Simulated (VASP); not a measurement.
PbO, 4 atoms in the cell. It takes space group P4/nmm (No. 129, tetragonal). The conventional cell has a = 4.022 Å, b = 4.022 Å, c = 4.904 Å, α = 90.00°, β = 90.00°, γ = 90.00°. Within 3.1 Å of Pb (site symmetry 4mm) lie 4 O at 2.34 Å. Within 3.1 Å of O (site symmetry -4m2) lie 4 Pb at 2.34 Å and 4 O at 2.84 Å. 

* Program: VASP 6.6.1
* Task: single point
* Functional: PBE
* Potentials or basis: VASP PAW PBE potentials, release 64 (Pb_d, O)
* Cutoff: 600 eV
* k mesh: 6 × 6 × 6
* Occupations: gaussian, width 0.05 eV
* Spin: collinear spin, ferromagnetic start
* Starting moments: [0.2, 0.2, 0.2, 0.2] μB
* Dipole correction: no
* Further INCAR settings: ALGO = Normal; EDIFF = 1e-06; NBANDS = 32

Potentials or basis: VASP PAW PBE potentials, release 64 (Pb_d, O).

The run is started by

```console
$ cat potpaw_PBE.64/Pb_d/POTCAR potpaw_PBE.64/O/POTCAR > POTCAR
$ mpirun -np 1 vasp_std > vasp.out
```

Hardware: 1 thread of Oxide Virtual Turin-like Processor, with other jobs on the host.

Problem. Estimate the wall time of this run.

Solution. Wall time 4.4 min on 1 thread of Oxide Virtual Turin-like Processor (shared host), peak memory 0.31 GiB. Counts: scf iterations 15, k points 40.
